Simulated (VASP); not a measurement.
# Eu in VASP: a series of runs, part 2 of 2

VASP 6.6.1. Earlier steps stand in the parts before.

## Step 3: Single point, PBE, collinear spin, ferromagnetic start

This run uses another cell than the first one, of 45.03 Å³/atom.

The input, INCAR:

```
SYSTEM = Eu
PREC = Accurate ; ENCUT = 520
EDIFF = 1E-7 ; ISMEAR = -1
SIGMA = 0.05 ; LREAL = .FALSE.
LASPH = .TRUE. ; NELM = 150
ALGO = Normal ; ISIF = 2
LWAVE = .FALSE. ; LCHARG = .FALSE.
ISPIN = 2 ; MAGMOM = 7
LORBIT = 11 ; LMAXMIX = 6
GGA = PE ; NBANDS = 18
```

The input, KPOINTS:

```
Automatic mesh
0
G
  7 7 7
  0 0 0
```

The input, POSCAR:

```
Eu
1.0
   -2.2108800000      2.2108800000      2.3030000000
    2.2108800000     -2.2108800000      2.3030000000
    2.2108800000      2.2108800000     -2.3030000000
Eu
1
Direct
    0.0000000000      0.0000000000      0.0000000000
```

Potentials or basis: VASP PAW PBE potentials, release 64 (Eu).

Command:

```console
cat potpaw_PBE.64/Eu/POTCAR > POTCAR
mpirun -np 1 vasp_std > vasp.out
```

OUTCAR:

```text
SYSTEM = Eu
   PREC = Accurate
   ENCUT = 520
   EDIFF = 1E-7
   ISMEAR = -1
   LREAL = .FALSE.
   LASPH = .TRUE.
   NELM = 150
   ISIF = 2
   ISPIN = 2
   LORBIT = 11
   GGA = PE

 ion  position               nearest neighbor table
   1  0.000  0.000  0.000-

  LATTYP: Found a body centered tetragonal cell.
 ALAT       =     4.4217600000
 C/A-ratio  =     1.0416666667

  Lattice vectors:

 A1 = (  -2.2108800000,   2.2108800000,   2.3030000000)
 A2 = (   2.2108800000,  -2.2108800000,   2.3030000000)
 A3 = (   2.2108800000,   2.2108800000,  -2.3030000000)

[... 1215 lines left out ...]
  Total       -0.2959394     -0.2959394     -0.2682479      0.0000000      0.0000000      0.0000000
  in kB      -10.5300187    -10.5300187     -9.5447089      0.0000000      0.0000000      0.0000000
  external PRESSURE =     -10.2015821 kB  Pullay stress =       0.0000000 kB

 VOLUME and BASIS-vectors are now :
 -----------------------------------------------------------------------------
  energy-cutoff  :      520.00
  volume of cell :       45.03
      direct lattice vectors                 reciprocal lattice vectors
    -2.210880000  2.210880000  2.303000000     0.000000000  0.226154292  0.217108120
     2.210880000 -2.210880000  2.303000000     0.226154292  0.000000000  0.217108120
     2.210880000  2.210880000 -2.303000000     0.226154292  0.226154292  0.000000000

 POSITION                                       TOTAL-FORCE (eV/Angst)
 -----------------------------------------------------------------------------------
      0.00000      0.00000      0.00000         0.000000     -0.000000      0.000000
 -----------------------------------------------------------------------------------
    total drift:                               -0.000000     -0.000000      0.000000

  FREE ENERGIE OF THE ION-ELECTRON SYSTEM (eV)
  ---------------------------------------------------
  free  energy   TOTEN  =       -11.4297533512 eV

  energy  without entropy=      -11.4139500579  energy(sigma->0) =      -11.42185170

 total charge

# of ion       s       p       d       f       tot
--------------------------------------------------
    1        2.081   5.716   0.266   6.663  14.726

 magnetization (x)

# of ion       s       p       d       f       tot
--------------------------------------------------
    1       -0.004  -0.093   0.139   6.661   6.703
```

OSZICAR:

```text
N       E                     dE             d eps       ncg     rms          rms(c)
DAV:   1     0.107617880311E+03    0.10762E+03   -0.66419E+03  3416   0.408E+03
DAV:   2     0.845078100791E+01   -0.99167E+02   -0.88365E+02  3722   0.267E+02
[... 11 lines left out ...]
DAV:  14    -0.114297436376E+02   -0.84825E-04   -0.20357E-04  5158   0.122E-01    0.193E-01
DAV:  15    -0.114297510755E+02   -0.74379E-05   -0.24633E-05  5448   0.608E-02    0.658E-02
DAV:  16    -0.114297533253E+02   -0.22498E-05   -0.59615E-06  4484   0.275E-02    0.520E-02
DAV:  17    -0.114297534253E+02   -0.10004E-06   -0.28969E-06  4428   0.279E-02    0.214E-02
DAV:  18    -0.114297533762E+02    0.49098E-07   -0.12224E-06  4888   0.162E-02    0.542E-03
DAV:  19    -0.114297533512E+02    0.25031E-07   -0.36965E-07  4490   0.113E-02
   1 F= -.11429753E+02 E0= -.11421852E+02  d E =-.158033E-01  mag=     7.3931
```

stdout:

```text
POSCAR found type information on POSCAR Eu
 POSCAR found :  1 types and       1 ions
 scaLAPACK will be used
 LDA part: xc-table for (Slater+PW92), standard interpolation
 POSCAR, INCAR and KPOINTS ok, starting setup
 FFT: planning ... GRIDC
 FFT: planning ... GRID_SOFT
 FFT: planning ... GRID
 WAVECAR not read
 entering main loop
```

Run time: 81 s. Hardware: 1 thread of Intel Xeon Platinum 8488C (Sapphire Rapids), shared host; peak memory 0.23 GiB.

Results:

| Property | Result |
| --- | --- |
| Free energy | -11.4298 eV |
| Pressure | -1.0 GPa |
| Net moment | 7.39 μB per cell |
| Site moments | Eu +6.70 μB |
| Valence electrons inside the program's atomic spheres | Eu 14.73 |

Stress tensor (GPa, compression positive):
```
-1.05  0.00  0.00
 0.00 -1.05  0.00
 0.00  0.00 -0.95
```

Caveat: spin-orbit coupling is left out, which moves the levels of the heavy elements; semilocal functionals describe open f shells poorly, which spoils levels, moments and volumes.

## Step 4: Single point, PBEsol, collinear spin, zero start

The input, INCAR:

```
SYSTEM = Eu
ALGO = All ; EDIFF = 1E-6
ENCUT = 690 ; GGA = PS
GGA_COMPAT = .False. ; ISEARCH = 1
ISIF = 2 ; ISMEAR = -1
ISPIN = 2 ; KPAR = 4
LASPH = .True. ; LCHARG = .True.
LMAXMIX = 6 ; LORBIT = 11
LREAL = .False. ; LVHAR = .True.
LWAVE = .False. ; MAGMOM = 0
NBANDS = 18 ; NELM = 300
NUPDOWN = 0.0 ; PREC = Accurate
SIGMA = 0.05
```

The input, KPOINTS:

```
k-points
0
Gamma
  7 7 7
  0 0 0
```

The input, POSCAR:

```
Eu
1.0
   -2.3030000000      2.3030000000      2.3030000000
    2.3030000000     -2.3030000000      2.3030000000
    2.3030000000      2.3030000000     -2.3030000000
Eu
1
Direct
    0.0000000000      0.0000000000      0.0000000000
```

Command:

```console
cat potpaw_PBE.64/Eu/POTCAR > POTCAR
mpirun -np 4 vasp_std > vasp.out
```

Run time: 4.8 min. Hardware: 4 MPI ranks of Intel Xeon Platinum 8259CL at 2.50GHz (Skylake/Cascade Lake), shared host; peak memory 0.29 GiB.

Results (log left out):

| Property | Result |
| --- | --- |
| Free energy | -6.1243 eV |
| Pressure | -3.6 GPa |
| Net moment | 0.00 μB per cell |
| Site moments | Eu -0.69 μB |
| Valence electrons inside the program's atomic spheres | Eu 14.50 |

Caveat: the cell stands under tension; the PAW data sets were made with another functional, which shifts forces and pressure a little; spin-orbit coupling is left out, which moves the levels of the heavy elements; the total moment is fixed, so each spin has its own Fermi level; semilocal functionals describe open f shells poorly, which spoils levels, moments and volumes.

## Step 5: Summary

```csv
level,spin,fixed moment (μB),cell,k mesh,cutoff (eV),second try,gap on the mesh (eV),pressure (GPa),moment (μB)
PBEsol,"collinear, ferromagnetic start",-,"a = 3.993, b = 3.982, c = 4.025 Å, angles 108.9, 110.9, 109.3°, 1 atom",8 × 8 × 8,520,-,none,-2.6,7.37
PBE,"collinear, ferromagnetic start",-,"a = 3.883 Å, angles 110.6, 110.6, 107.3°, 1 atom",7 × 7 × 7,520,-,none,-1.0,7.39
PBEsol,"collinear, zero start",0.0,"a = 3.989 Å, angles 109.5°, 1 atom",7 × 7 × 7,690,not_converged,-,-3.6,0.00
```

Alike in all rows: task single point; potentials or basis VASP PAW PBE potentials, release 64 (Eu); smearing fermi-dirac 0.05 eV.

Caveats: spin-orbit coupling is left out, which moves the levels of the heavy elements; semilocal functionals describe open f shells poorly, which spoils levels, moments and volumes; the PAW data sets were made with another functional, which shifts forces and pressure a little (at least some runs); the cell stands under tension (at least some runs); the total moment is fixed, so each spin has its own Fermi level (at least some runs).

Absolute energies hang on the potentials; compare differences alone.
